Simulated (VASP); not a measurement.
# Cd2Hg3Se5 (P1) in VASP: single point with PBE

Aim: the single point of Cd2Hg3Se5 with PBE.

Everything below comes from runs of VASP 6.6.1. Logs are shortened: lines on timing, memory, paths and dates and some standing lists are left out, and cuts for length are marked.

## Step 1: The cell of the first run

The typed cell holds 10 atoms: a = 4.413 Å, b = 4.414 Å, c = 15.871 Å, α = 98.01°, β = 97.97°, γ = 89.97°.

## Step 2: Single point, PBE

File INCAR:

```
SYSTEM = Cd2Hg3Se5
PREC = Accurate
ENCUT = 520
EDIFF = 1E-7
ISMEAR = 0
SIGMA = 0.2
LREAL = .False.
LASPH = .True.
NELM = 80
ALGO = Fast
ISIF = 2
LWAVE = .False.
LCHARG = .True.
GGA = PE
LVHAR = .True.
NBANDS = 56
KPAR = 4
```

File KPOINTS:

```
Automatic mesh
0
Gamma
  6 6 6
  0 0 0
```

File POSCAR:

```
Cd2Hg3Se5
1.0
    0.0012810904     -4.4132795245      0.0011064501
    4.4135835574     -0.0012492320     -0.0003710913
   -2.2091339089      2.2033884960     15.5614992210
Cd Hg Se
2 3 5
Direct
    0.1994089319      0.2009324894      0.4012746182
    0.7986765750      0.7997732536      0.5987175921
    0.6030907459      0.6006764970      0.2018484822
    0.4006326038      0.3984219691      0.7981365139
    0.9988841072      0.0001089812      1.0000137750
    0.1526784512      0.6516645908      0.3030345127
    0.7488198577      0.2503107418      0.4999726721
    0.3476610929      0.8480455318      0.6969575094
    0.9503428806      0.4496031664      0.8989985227
    0.5498047537      0.0504627788      0.1010458019
```

Potentials or basis: VASP PAW PBE potentials, release 64 (Cd, Hg, Se).

The run is started by

```console
$ cat potpaw_PBE.64/Cd/POTCAR potpaw_PBE.64/Hg/POTCAR potpaw_PBE.64/Se/POTCAR > POTCAR
$ mpirun -np 4 vasp_std > vasp.out
```

OUTCAR:

```text
SYSTEM = Cd2Hg3Se5
   PREC = Accurate
   ENCUT = 520
   EDIFF = 1E-7
   ISMEAR = 0
   LREAL = .False.
   LASPH = .True.
   NELM = 80
   ISIF = 2
   GGA = PE

 ion  position               nearest neighbor table
   1  0.199  0.201  0.401-   6 2.68   6 2.68   7 2.69   7 2.69
   2  0.799  0.800  0.599-   8 2.68   8 2.68   7 2.69   7 2.69
   3  0.603  0.601  0.202-  10 2.71   6 2.71  10 2.71   6 2.71
   4  0.401  0.398  0.798-   9 2.71   9 2.71   8 2.71   8 2.71
   5  0.999  0.000  0.000-  10 2.71   9 2.71   9 2.71  10 2.71
   6  0.153  0.652  0.303-   1 2.68   1 2.68   3 2.71   3 2.71
   7  0.749  0.250  0.500-   1 2.69   2 2.69   2 2.69   1 2.69
   8  0.348  0.848  0.697-   2 2.68   2 2.68   4 2.71   4 2.71
   9  0.950  0.450  0.899-   4 2.71   5 2.71   5 2.71   4 2.71
  10  0.550  0.050  0.101-   3 2.71   5 2.71   3 2.71   5 2.71

  LATTYP: Found a triclinic cell.
 ALAT       =     4.4132798491
 B/A-ratio  =     1.4138567970
 C/A-ratio  =     3.5965406245
 COS(alpha) =     0.0004670859
 COS(beta)  =     0.1395921471
 COS(gamma) =     0.7068796928

  Lattice vectors:

 A1 = (  -0.0012810904,   4.4132795245,  -0.0011064501)
 A2 = (   4.4123024670,   4.4120302925,  -0.0014775414)
 A3 = (  -2.2057307389,   2.2111402605, -15.5622345798)

Analysis of symmetry for initial positions (statically):
=====================================================================
 Subroutine PRICEL returns:
 Original cell was already a primitive cell.

 Routine SETGRP: Setting up the symmetry group for a
 triclinic supercell.

 Subroutine GETGRP returns: Found  1 space group operations
 (whereof  1 operations were pure point group operations)
 out of a pool of  2 trial point group operations.

The static configuration has the point symmetry C_1 .

Analysis of symmetry for dynamics (positions and initial velocities):
=====================================================================
 Subroutine PRICEL returns:
 Original cell was already a primitive cell.

 Routine SETGRP: Setting up the symmetry group for a
 triclinic supercell.

 Subroutine GETGRP returns: Found  1 space group operations
 (whereof  1 operations were pure point group operations)
 out of a pool of  2 trial point group operations.

[... 121 lines left out ...]
   NFREE  =      0    steps in history (QN), initial steepest desc. (CG)
   ISIF   =      2    stress and relaxation
   ISYM   =      2    0-nonsym 1-usesym 2-fastsym
   POTIM  = 0.5000    time-step for ionic-motion
   TEBEG  =    0.0;   TEEND  =   0.0 temperature during run
   PSTRESS=    0.0 pullay stress
   NELECT =      90.0000    total number of electrons
   NUPDOWN=      -1.0000    fix difference up-down
   EMIN   =  10.00;   EMAX   =-10.00  energy-range for DOS
   EFERMI =   0.00;   METHOD = LEGACY
   ISMEAR =     0;   SIGMA  =   0.20  broadening in eV -4-tet -1-fermi 0-gaus
   EFERMI_NEDOS =   21; number of points for ismear=-14 and -15
   IALGO  =     68    algorithm
   IMIX   =      4    mixing-type and parameters
     AMIX     =   0.40;   BMIX     =  1.00
     AMIX_MAG =   1.60;   BMIX_MAG =  1.00
  volume/ion in A,a.u.               =      30.31       204.56
  Fermi-wavevector in a.u.,A,eV,Ry     =   1.092155  2.063873 16.229058  1.192802
  Thomas-Fermi vector in A             =   2.228415
   LORBIT       =      0    0 simple, 1 ext, 2 COOP (PROOUT), +10 PAW based schemes
   GGA     = PE    functional components
   LHFCALC =     F    Hartree Fock is set to
   AEXX    =    0.0000 exact exchange contribution
   IVDW    =     0    specifies the selected vdW correction
   LEPSILON=     F    determine dielectric tensor
   LRPA    =     F    only Hartree local field effects (RPA)
 non-spin polarized calculation
 RMM-DIIS sequential band-by-band and
 Gauss-broadening in eV      SIGMA  =   0.20
  energy-cutoff  :      520.00
  volume of cell :      303.12
 maximum number of plane-waves:      8198
 NGX is ok and might be reduce to    36

 number of electron      90.0000013 magnetization

 Free energy of the ion-electron system (eV)
  ---------------------------------------------------
  ext. energy  EPLUGINS =         0.00000000
  ---------------------------------------------------
  free energy    TOTEN  =       -23.23875982 eV

  energy without entropy =      -23.23289806  energy(sigma->0) =      -23.23582894

 E-fermi :   0.9632     XC(G=0):  -8.6399

 val. band max:        0.8105981667   @ k =   0.0000   0.0000   0.0000
 cond. band min:       0.9953532703   @ k =  -0.0000   0.0000   0.1667
 fundamental gap:      0.1847551036
 Fermi energy:         0.9631942566

 k-point     1 :       0.0000    0.0000    0.0000
  band No.  band energies     occupation
      1     -11.9116      2.00000
      2     -11.7323      2.00000
      3     -11.6712      2.00000
      4     -11.4667      2.00000
      5     -11.3953      2.00000
      6      -7.1660      2.00000
[... 1405 lines left out ...]
     55       6.2381      0.00000
     56       7.0975      0.00000

 [... further k-points ...]

------------------------ aborting loop because EDIFF is reached ----------------------------------------

  FORCE on cell =-STRESS in cart. coord.  units (eV):
  Direction    XX          YY          ZZ          XY          YZ          ZX
  --------------------------------------------------------------------------------------
  -------------------------------------------------------------------------------------
  Total        0.3813402      0.3897671      0.3746073      0.0086172      0.0154359      0.0125563
  in kB        2.0156203      2.0601617      1.9800328      0.0455472      0.0815882      0.0663677
  external PRESSURE =       2.0186049 kB  Pullay stress =       0.0000000 kB

 VOLUME and BASIS-vectors are now :
 -----------------------------------------------------------------------------
  energy-cutoff  :      520.00
  volume of cell :      303.12
      direct lattice vectors                 reciprocal lattice vectors
     0.001281090 -4.413279525  0.001106450    -0.000061435 -0.226580842  0.032073382
     4.413583557 -0.001249232 -0.000371091     0.226575981  0.000073832  0.032154614
    -2.209133909  2.203388496 15.561499221     0.000005407  0.000016112  0.064259647

 POSITION                                       TOTAL-FORCE (eV/Angst)
 -----------------------------------------------------------------------------------
      0.00062      0.00387      6.24458        -0.001409     -0.002037      0.013837
      2.20824     -2.20657      9.31753        -0.000210      0.001305     -0.016907
      2.20600     -2.21761      3.14151         0.002343      0.002903      0.009338
     -0.00421     -0.01000     12.42050         0.001132      0.002153     -0.007497
      0.00173     -4.40832      0.00132         0.001784     -0.000994     -0.000030
      2.20693     -0.00692      4.71560         0.001658      0.001882     -0.014015
      0.00122     -2.20343      7.78106        -0.001417     -0.002610      0.002859
      2.20369      0.00028     10.84577         0.000746     -0.003189      0.014835
     -0.00043     -2.21385     13.99065        -0.002179      0.000797      0.008327
      0.00020     -2.20386      1.57301        -0.002448     -0.000210     -0.010748
 -----------------------------------------------------------------------------------
    total drift:                               -0.000064     -0.000275      0.000020

  FREE ENERGIE OF THE ION-ELECTRON SYSTEM (eV)
  ---------------------------------------------------
  free  energy   TOTEN  =       -23.2387598242 eV

  energy  without entropy=      -23.2328980633  energy(sigma->0) =      -23.23582894
```

OSZICAR:

```text
N       E                     dE             d eps       ncg     rms          rms(c)
DAV:   1     0.647450804723E+03    0.64745E+03   -0.41575E+04 12544   0.143E+03
DAV:   2     0.199331493853E+02   -0.62752E+03   -0.60694E+03 13760   0.344E+02
DAV:   3    -0.242809570256E+02   -0.44214E+02   -0.43816E+02 14680   0.869E+01
DAV:   4    -0.249192493171E+02   -0.63829E+00   -0.63698E+00 14216   0.981E+00
DAV:   5    -0.249267166608E+02   -0.74673E-02   -0.74664E-02 14808   0.979E-01    0.137E+01
RMM:   6    -0.232904312616E+02    0.16363E+01   -0.38122E+00 12547   0.702E+00    0.117E+01
RMM:   7    -0.232544264244E+02    0.36005E-01   -0.14923E+00 13170   0.319E+00    0.321E+00
RMM:   8    -0.232386658382E+02    0.15761E-01   -0.82491E-02 13765   0.101E+00    0.120E+00
RMM:   9    -0.232386088298E+02    0.57008E-04   -0.21382E-02 14022   0.541E-01    0.484E-01
RMM:  10    -0.232385508915E+02    0.57938E-04   -0.32376E-03 14574   0.260E-01    0.927E-02
RMM:  11    -0.232387503647E+02   -0.19947E-03   -0.60761E-04 14095   0.867E-02    0.107E-01
RMM:  12    -0.232387545817E+02   -0.42170E-05   -0.11271E-04 14461   0.458E-02    0.123E-02
RMM:  13    -0.232387588984E+02   -0.43167E-05   -0.18728E-05 14623   0.143E-02    0.754E-03
RMM:  14    -0.232387600088E+02   -0.11104E-05   -0.50222E-06 14023   0.762E-03    0.226E-03
RMM:  15    -0.232387599044E+02    0.10442E-06   -0.83587E-07 12240   0.286E-03    0.131E-03
RMM:  16    -0.232387598242E+02    0.80127E-07   -0.17603E-07  9663   0.132E-03
   1 F= -.23238760E+02 E0= -.23235829E+02  d E =-.586176E-02
```

stdout:

```text
POSCAR found type information on POSCAR CdHgSe
 POSCAR found :  3 types and      10 ions
 scaLAPACK will be used
 -----------------------------------------------------------------------------
|                                                                             |
|           W    W    AA    RRRRR   N    N  II  N    N   GGGG   !!!           |
|           W    W   A  A   R    R  NN   N  II  NN   N  G    G  !!!           |
[... 18 lines left out ...]
 -----------------------------------------------------------------------------

 LDA part: xc-table for (Slater+PW92), standard interpolation
 POSCAR, INCAR and KPOINTS ok, starting setup
 FFT: planning ... GRIDC
 FFT: planning ... GRID_SOFT
 FFT: planning ... GRID
 WAVECAR not read
 entering main loop
```

It took 20 min on 4 MPI ranks of Oxide Virtual Turin-like, shared host; peak memory 1.5 GiB.

What came out:

| Property | Result |
| --- | --- |
| Free energy | -23.2388 eV |
| Pressure | 0.2 GPa |
| Largest force | 0.017 eV/Å |
| Band gap on the k mesh | zero (filled and empty bands touch) |

Forces in eV/Å, atoms in the order of the input:
```
Cd  -0.001 -0.002  0.014
Cd   0.000  0.001 -0.017
Hg   0.002  0.003  0.009
Hg   0.001  0.002 -0.007
Hg   0.002 -0.001  0.000
Se   0.002  0.002 -0.014
Se  -0.001 -0.003  0.003
Se   0.001 -0.003  0.015
Se  -0.002  0.001  0.008
Se  -0.002  0.000 -0.011
```

Levels at points of the mesh, in eV from the Fermi level:
```csv
k point,band 41,band 42,band 43,band 44,band 45,band 46,band 47,band 48,band 49,band 50
"(0.00, 0.00, 0.00)",-0.86,-0.86,-0.60,-0.18,-0.15,-0.15,1.76,1.97,2.74,3.03
"(0.50, 0.00, 0.00)",-1.11,-0.93,-0.86,-0.85,-0.84,1.27,1.60,1.87,2.67,2.76
"(0.00, 0.50, 0.50)",-1.12,-0.93,-0.86,-0.84,-0.84,1.27,1.60,1.87,2.66,2.76
"(0.00, 0.50, 0.00)",-1.12,-0.93,-0.86,-0.84,-0.84,1.27,1.60,1.87,2.66,2.76
"(0.50, 0.00, 0.50)",-1.11,-0.94,-0.86,-0.85,-0.84,1.26,1.60,1.87,2.66,2.76
"(0.50, 0.50, 0.00)",-2.12,-2.08,-2.07,-2.02,-2.01,2.70,2.91,3.02,3.02,3.38
"(0.00, 0.00, 0.50)",-1.23,-0.51,-0.51,-0.28,-0.28,0.60,0.95,2.53,2.63,2.99
"(0.50, 0.50, 0.50)",-2.13,-2.08,-2.08,-2.02,-2.01,2.70,2.91,3.01,3.02,3.38
```

Caveat: semilocal functionals underestimate gaps, and a narrow one can read as zero; spin-orbit coupling is left out, which moves the levels of the heavy elements.

The gap in the log of VASP goes by the Fermi energy; the results here count the filled bands.